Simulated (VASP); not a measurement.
# Ge (Ia-3) in VASP: single point with LDA

Aim: the single point of Ge with LDA.

Program: VASP 6.6.1. These are calculated values, not measurements. Logs are shortened: lines on timing, memory, paths and dates and some standing lists are left out, and cuts for length are marked.

### Step 1. The cell of the first run

Symmetry: Ia-3, No. 206, cubic system. Conventional cell: a = 6.875 Å, b = 6.875 Å, c = 6.875 Å, α = 90.00°, β = 90.00°, γ = 90.00°. Ge (site symmetry 3) has 4 Ge at 2.43 to 2.47 Å within 3.2 Å.

### Step 2. Single point, LDA

The input, INCAR:

```
  ALGO = Normal
  EDIFF = 1E-6
  ENCUT = 520
  ISIF = 2
  ISMEAR = 0
  LASPH = T
  LCHARG = F
  LREAL = F
  LWAVE = F
  NBANDS = 66
  NELM = 80
  PREC = Accurate
  SIGMA = 0.15
```

The input, KPOINTS:

```
k-points
0
Gamma
  8 8 8
```

The input, POSCAR:

```
Ge
1.0
   -3.4374563581      3.4374563581      3.4374563581
    3.4374563581     -3.4374563581      3.4374563581
    3.4374563581      3.4374563581     -3.4374563581
Ge
8
Direct
    0.5000000000      0.0000000000      0.7958727303
    0.7958727303      0.5000000000      0.0000000000
    0.0000000000      0.7958727303      0.5000000000
    0.7041272697      0.7041272697      0.7041272697
    0.5000000000      0.0000000000      0.2041272697
    0.2041272697      0.5000000000      0.0000000000
    0.0000000000      0.2041272697      0.5000000000
    0.2958727303      0.2958727303      0.2958727303
```

Potentials or basis: VASP PAW LDA potentials, release 64 (Ge_d).

On the command line:

```
$ cat potpaw_LDA.64/Ge_d/POTCAR > POTCAR
$ mpirun -np 1 vasp_std > vasp.out
```

OUTCAR:

```text
EDIFF = 1E-6
   ENCUT = 520
   ISIF = 2
   ISMEAR = 0
   LASPH = T
   LREAL = F
   NELM = 80
   PREC = Accurate

 ion  position               nearest neighbor table
   1  0.500  0.000  0.796-   5 2.43   4 2.47   2 2.47   3 2.47
   2  0.796  0.500  0.000-   6 2.43   4 2.47   3 2.47   1 2.47
   3  0.000  0.796  0.500-   7 2.43   4 2.47   1 2.47   2 2.47
   4  0.704  0.704  0.704-   8 2.43   2 2.47   3 2.47   1 2.47
   5  0.500  0.000  0.204-   1 2.43   7 2.47   8 2.47   6 2.47
   6  0.204  0.500  0.000-   2 2.43   5 2.47   8 2.47   7 2.47
   7  0.000  0.204  0.500-   3 2.43   6 2.47   8 2.47   5 2.47
   8  0.296  0.296  0.296-   4 2.43   5 2.47   6 2.47   7 2.47

  LATTYP: Found a body centered cubic cell.
 ALAT       =     6.8749127162

  Lattice vectors:

 A1 = (  -3.4374563581,   3.4374563581,   3.4374563581)
 A2 = (   3.4374563581,  -3.4374563581,   3.4374563581)
 A3 = (   3.4374563581,   3.4374563581,  -3.4374563581)

Analysis of symmetry for initial positions (statically):
=====================================================================
 Subroutine PRICEL returns:
 Original cell was already a primitive cell.

 Routine SETGRP: Setting up the symmetry group for a
 body centered cubic supercell.

 Subroutine GETGRP returns: Found 24 space group operations
 (whereof  6 operations were pure point group operations)
 out of a pool of 48 trial point group operations.

The static configuration has the point symmetry S_6 .
 The point group associated with its full space group is T_h .

Analysis of symmetry for dynamics (positions and initial velocities):
=====================================================================
 Subroutine PRICEL returns:
 Original cell was already a primitive cell.

 Routine SETGRP: Setting up the symmetry group for a
 body centered cubic supercell.

 Subroutine GETGRP returns: Found 24 space group operations
 (whereof  6 operations were pure point group operations)
 out of a pool of 48 trial point group operations.

The dynamic configuration has the point symmetry S_6 .
 The point group associated with its full space group is T_h .

 Subroutine INISYM returns: Found 24 space group operations
 (whereof  6 operations are pure point group operations),
 and found     1 'primitive' translations

----------------------------------------------------------------------------------------

                                     Primitive cell

  volume of cell :     162.4694

  direct lattice vectors                    reciprocal lattice vectors
    -3.437456358  3.437456358  3.437456358     0.000000000  0.145456392  0.145456392
     3.437456358 -3.437456358  3.437456358     0.145456392  0.000000000  0.145456392
     3.437456358  3.437456358 -3.437456358     0.145456392  0.145456392  0.000000000

  length of vectors
     5.953849061  5.953849061  5.953849061     0.205706403  0.205706403  0.205706403

  position of ions in fractional coordinates (direct lattice)
     0.500000000  0.000000000  0.795872730
     0.795872730  0.500000000  0.000000000
     0.000000000  0.795872730  0.500000000
     0.704127270  0.704127270  0.704127270
     0.500000000  0.000000000  0.204127270
     0.204127270  0.500000000  0.000000000
     0.000000000  0.204127270  0.500000000
     0.295872730  0.295872730  0.295872730

  ion indices of the primitive-cell ions
   primitive index   ion index
                 1           1
                 2           2
                 3           3
                 4           4
                 5           5
                 6           6
                 7           7
                 8           8

----------------------------------------------------------------------------------------

 KPOINTS: k-points

Automatic generation of k-mesh.
 Grid dimensions read from file:
 generate k-points for:    8    8    8

 Generating k-lattice:

  Cartesian coordinates                     Fractional coordinates (reciprocal lattice)
     0.000000000  0.018182049  0.018182049     0.125000000  0.000000000  0.000000000
     0.018182049  0.000000000  0.018182049     0.000000000  0.125000000  0.000000000
     0.018182049  0.018182049  0.000000000     0.000000000  0.000000000  0.125000000

  Length of vectors
     0.025713300  0.025713300  0.025713300

  Shift w.r.t. Gamma in fractional coordinates (k-lattice)
     0.000000000  0.000000000  0.000000000

 Subroutine IBZKPT returns following result:
 ===========================================

 Found     35 irreducible k-points:

 Following reciprocal coordinates:
            Coordinates               Weight
  0.000000  0.000000  0.000000      1.000000
  0.125000  0.000000  0.000000     12.000000
  0.250000  0.000000  0.000000     12.000000
  0.375000  0.000000  0.000000     12.000000
  0.500000  0.000000  0.000000      6.000000
  0.125000  0.125000  0.000000     24.000000
[... 16 lines left out ...]
  0.500000  0.500000  0.125000     12.000000
 -0.375000  0.500000  0.125000     24.000000
 [... further k-points ...]
   k-points           NKPTS =     35   k-points in BZ     NKDIM =     35   number of bands    NBANDS=     66
   number of dos      NEDOS =    301   number of ions     NIONS =      8
   total plane-waves  NPLWV = 110592
   dimension x,y,z NGX =    48 NGY =   48 NGZ =   48
   dimension x,y,z NGXF=    96 NGYF=   96 NGZF=   96
   ions per type =               8
   NGX,Y,Z   is equivalent  to a cutoff of  13.40, 13.40, 13.40 a.u.
   NGXF,Y,Z  is equivalent  to a cutoff of  26.81, 26.81, 26.81 a.u.
 SYSTEM =  unknown system
   PREC   = accura    normal or accurate (medium, high low for compatibility)
   ISTART =      0    job   : 0-new  1-cont  2-samecut
   ICHARG =      2    charge: 1-file 2-atom 10-const
   ISPIN  =      1    spin polarized calculation?
   LNONCOLLINEAR =      F non collinear calculations
   LSORBIT =      F    spin-orbit coupling
   LASPH  =      T    aspherical Exc in radial PAW
   ENCUT  =  520.0 eV  38.22 Ry    6.18 a.u.  11.07 11.07 11.07*2*pi/ulx,y,z
   NELM   =     80;   NELMIN=  2; NELMDL= -5     # of ELM steps
   EDIFF  = 0.1E-05   stopping-criterion for ELM
   LREAL  =      F    real-space projection
   EDIFFG = 0.1E-04   stopping-criterion for IOM
   NSW    =      0    number of steps for IOM
   IBRION =     -1    ionic relax: 0-MD 1-quasi-New 2-CG
   NFREE  =      0    steps in history (QN), initial steepest desc. (CG)
   ISIF   =      2    stress and relaxation
   ISYM   =      2    0-nonsym 1-usesym 2-fastsym
   POTIM  = 0.5000    time-step for ionic-motion
   TEBEG  =    0.0;   TEEND  =   0.0 temperature during run
   PSTRESS=    0.0 pullay stress
   NELECT =     112.0000    total number of electrons
   NUPDOWN=      -1.0000    fix difference up-down
   EMIN   =  10.00;   EMAX   =-10.00  energy-range for DOS
   EFERMI =   0.00;   METHOD = LEGACY
   ISMEAR =     0;   SIGMA  =   0.15  broadening in eV -4-tet -1-fermi 0-gaus
   EFERMI_NEDOS =   21; number of points for ismear=-14 and -15
   IALGO  =     38    algorithm
   IMIX   =      4    mixing-type and parameters
     AMIX     =   0.40;   BMIX     =  1.00
     AMIX_MAG =   1.60;   BMIX_MAG =  1.00
  volume/ion in A,a.u.               =      20.31       137.05
  Fermi-wavevector in a.u.,A,eV,Ry     =   1.446184  2.732892 28.455892  2.091449
  Thomas-Fermi vector in A             =   2.564282
   LORBIT       =      0    0 simple, 1 ext, 2 COOP (PROOUT), +10 PAW based schemes
   GGA     = CA    functional components
   LHFCALC =     F    Hartree Fock is set to
   AEXX    =    0.0000 exact exchange contribution
   IVDW    =     0    specifies the selected vdW correction
   LEPSILON=     F    determine dielectric tensor
   LRPA    =     F    only Hartree local field effects (RPA)
 non-spin polarized calculation
 Gauss-broadening in eV      SIGMA  =   0.15
  energy-cutoff  :      520.00
  volume of cell :      162.47
 maximum number of plane-waves:      4412
 NGX is ok and might be reduce to    48

 number of electron     112.0000010 magnetization

 Free energy of the ion-electron system (eV)
  ---------------------------------------------------
  ext. energy  EPLUGINS =         0.00000000
  ---------------------------------------------------
  free energy    TOTEN  =       -40.63313106 eV

  energy without entropy =      -40.61863966  energy(sigma->0) =      -40.62588536

 E-fermi :   5.7005     XC(G=0): -10.9683

 val. band max:        5.6861504597   @ k =  -0.3750  -0.3750   0.1250
 cond. band min:       5.7307537125   @ k =   0.1250  -0.1250   0.3750
 fundamental gap:      0.0446032528
 Fermi energy:         5.7004828075

 k-point     1 :       0.0000    0.0000    0.0000
  band No.  band energies     occupation
      1     -19.3142      2.00000
      2     -19.3074      2.00000
      3     -19.3074      2.00000
      4     -19.3074      2.00000
      5     -19.2968      2.00000
      6     -19.2968      2.00000
[... 58 lines left out ...]
     65      10.6603      0.00000
     66      12.5250      0.00000

 k-point     2 :       0.1250    0.0000    0.0000
  band No.  band energies     occupation
      1     -19.3146      2.00000
      2     -19.3114      2.00000
      3     -19.3077      2.00000
      4     -19.3058      2.00000
      5     -19.2929      2.00000
      6     -19.2928      2.00000
[... 58 lines left out ...]
     65      10.9803      0.00000
     66      11.7816      0.00000

 k-point     3 :       0.2500    0.0000    0.0000
  band No.  band energies     occupation
      1     -19.3158      2.00000
      2     -19.3158      2.00000
      3     -19.3061      2.00000
      4     -19.3024      2.00000
      5     -19.2917      2.00000
      6     -19.2876      2.00000
[... 1438 lines left out ...]
     65      10.1757      0.00000
     66      10.2187      0.00000

 k-point    24 :      -0.3750    0.5000    0.1250
  band No.  band energies     occupation
      1     -19.3192      2.00000
      2     -19.3175      2.00000
      3     -19.3128      2.00000
      4     -19.2835      2.00000
      5     -19.2796      2.00000
      6     -19.2737      2.00000
[... 58 lines left out ...]
     65      10.2804      0.00000
     66      10.3588      0.00000

 [... further k-points ...]

------------------------ aborting loop because EDIFF is reached ----------------------------------------

  FORCE on cell =-STRESS in cart. coord.  units (eV):
  Direction    XX          YY          ZZ          XY          YZ          ZX
  --------------------------------------------------------------------------------------
  -------------------------------------------------------------------------------------
  Total        0.1321091      0.1321091      0.1321091     -0.0000000     -0.0000000     -0.0000000
  in kB        1.3027816      1.3027816      1.3027816     -0.0000000     -0.0000000     -0.0000000
  external PRESSURE =       1.3027816 kB  Pullay stress =       0.0000000 kB

 VOLUME and BASIS-vectors are now :
 -----------------------------------------------------------------------------
  energy-cutoff  :      520.00
  volume of cell :      162.47
      direct lattice vectors                 reciprocal lattice vectors
    -3.437456358  3.437456358  3.437456358     0.000000000  0.145456392  0.145456392
     3.437456358 -3.437456358  3.437456358     0.145456392  0.000000000  0.145456392
     3.437456358  3.437456358 -3.437456358     0.145456392  0.145456392  0.000000000

 POSITION                                       TOTAL-FORCE (eV/Angst)
 -----------------------------------------------------------------------------------
      1.01705      4.45451     -1.01705        -0.009265     -0.009265      0.009265
     -1.01705      1.01705      4.45451         0.009265     -0.009265     -0.009265
      4.45451     -1.01705      1.01705        -0.009265      0.009265     -0.009265
      2.42041      2.42041      2.42041         0.009265      0.009265      0.009265
     -1.01705      2.42041      1.01705         0.009265      0.009265     -0.009265
      1.01705     -1.01705      2.42041        -0.009265      0.009265      0.009265
      2.42041      1.01705     -1.01705         0.009265     -0.009265      0.009265
      1.01705      1.01705      1.01705        -0.009265     -0.009265     -0.009265
 -----------------------------------------------------------------------------------
    total drift:                                0.000000      0.000000      0.000000

  FREE ENERGIE OF THE ION-ELECTRON SYSTEM (eV)
  ---------------------------------------------------
  free  energy   TOTEN  =       -40.6331310616 eV

  energy  without entropy=      -40.6186396553  energy(sigma->0) =      -40.62588536
```

Run time: 6 min. Hardware: 1 thread of Intel Xeon (Emerald Rapids), shared host; peak memory 0.4 GiB.

What came out:

* Free energy: -40.6331 eV
* Pressure: 0.1 GPa
* Largest force: 0.016 eV/Å
* Band gap on the k mesh: zero (bands 56 and 57 overlap by 0.72 eV)

Forces in eV/Å, atoms in the order of the input:
```
Ge  -0.009 -0.009  0.009
Ge   0.009 -0.009 -0.009
Ge  -0.009  0.009 -0.009
Ge   0.009  0.009  0.009
Ge   0.009  0.009 -0.009
Ge  -0.009  0.009  0.009
Ge   0.009 -0.009  0.009
Ge  -0.009 -0.009 -0.009
```

Caveat: semilocal functionals underestimate gaps, and a narrow one can read as zero.

The gap in the log of VASP goes by the Fermi energy; the results here count the filled bands.